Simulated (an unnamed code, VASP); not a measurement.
**Two plane-wave programs on Si2BN**

```
Si B N
1.0
     5.48638    0.00000    0.00000
    -2.74319    4.75135    0.00000
     0.00000    0.00000    2.56176
Si B N
2 1 1
Direct
  0.33333 0.66667 0.00000
  0.66667 0.33333 0.00000
  0.00000 0.00000 0.50000
  0.00000 0.00000 0.00000
```

Alike in both runs: task relaxation of cell and atoms; functional PBE; k mesh 6 × 6 × 6; occupations gaussian, width 0.1 eV; no spin polarisation.

|  | VASP | unnamed code |
| --- | --- | --- |
| version | VASP 6.6.1 | unnamed code |
| potentials or method | VASP PAW PBE potentials, release 64 (Si, B, N), cutoff 600 eV | scalar-relativistic, plane waves, PAW |
| valence electrons in the cell | 16 | 16 |

```tsv
	VASP	unnamed code	unnamed code less VASP
gap on the k mesh at the Fermi level, each at its own relaxed structure (eV)	none	none	-
relaxed volume (Å³/atom)	13.67	13.72	+0.048
relaxed length of the cell vector where the two differ most in proportion (Å)	4.892	4.898	+0.0061
```

A gap of «none» marks a metal or a gap that the smearing closes.

The k mesh is coarse, so the values compare programs but aren't converged. Noted on VASP's run: the volume moved by over 15 %.

How long it took:

|  | VASP | unnamed code |
| --- | --- | --- |
| wall time | not given | 19 s |
| run on | 1 core | 1 thread |
| processor | Intel Xeon 6975P-C (Granite Rapids) | Intel Xeon at 2.5 GHz (Skylake/Cascade Lake) |
| launch command | `mpirun -np 1 vasp_std > vasp.out` | `dft run input.yaml --threads 1 --pin off --max-ram 2560MiB --backend cpu --events-out ev --progress --plain --runs-dir out` |

Each run was timed once on a shared host, so it is rough. The unnamed code's time covers its whole relaxation, of 6 steps. The unnamed code was a development build. These times show the scale of the cost.
